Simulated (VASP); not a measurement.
Write the native input for VASP 6.6.1 that does the following.

| Quantity | Value |
| --- | --- |
| Task | single point |
| Functional | PBE |
| Potentials or basis | VASP PAW PBE potentials, release 64 (Ge_d, Se) |
| Cutoff | 500 eV |
| k mesh | 6 × 6 × 1 |
| Occupations | gaussian, width 0.2 eV |
| Spin | no spin polarisation |
| Dipole correction | no |
| Further INCAR settings | ALGO = Normal; EDIFF = 1e-06; NBANDS = 31 |

The structure of GeSe5 lies in POSCAR:

```
GeSe5
1.0
    3.5406742230     -0.0000000031      0.0000000000
   -1.7703371088      3.0663138252      0.0000000000
    0.0000000000      0.0000000000     14.8230159260
Ge Se
1 5
Direct
    0.0000000000      0.0000000000      0.0000000000
    0.6666666667      0.3333333333      0.8867848387
    0.0000000000      0.0000000000      0.6204752121
    0.6666666667      0.3333333333      0.5000000000
    0.0000000000      0.0000000000      0.3795247879
    0.6666666667      0.3333333333      0.1132151613
```

The cell was generated, and may not be a known phase.

These files were run (other wordings do the same):

INCAR

```
PREC     = Accurate       # precision mode
ENCUT    = 500            # plane-wave cutoff, eV
EDIFF    = 1E-6           # SCF threshold, eV
ISMEAR   = 0              # smearing method
SIGMA    = 0.2            # smearing width, eV
LREAL    = F              # projectors in reciprocal space
LASPH    = T              # aspherical terms in the spheres
NELM     = 120            # most SCF steps
ALGO     = Normal         # electronic algorithm
ISIF     = 2              # what is computed and relaxed
LWAVE    = F              # write WAVECAR
LCHARG   = F              # write CHGCAR
GGA      = PE             # functional
NBANDS   = 31             # bands
GGA_COMPAT= F
```

KPOINTS

```
Automatic mesh
0
Gamma
  6 6 1
```

Potentials or basis: VASP PAW PBE potentials, release 64 (Ge_d, Se).

Run with:

```sh
$ cat potpaw_PBE.64/Ge_d/POTCAR potpaw_PBE.64/Se/POTCAR > POTCAR
$ mpirun -np 1 vasp_std > vasp.out
```

It gave:

The pressure is 0.5 GPa, the largest force is 0.090 eV/Å and the band gap on the k mesh is zero (bands 22 and 23 overlap by 1.08 eV).

Caveat: the k points lie up to 0.42 Å⁻¹ apart, too coarse for converged energies and pressures of a metal; this functional lacks dispersion, which binds layers or chains, so the pressure and a relaxed spacing across them are unreliable.

It took 35 s on 1 thread of Intel Xeon 8481C, on a shared host, peak memory 0.27 GiB.
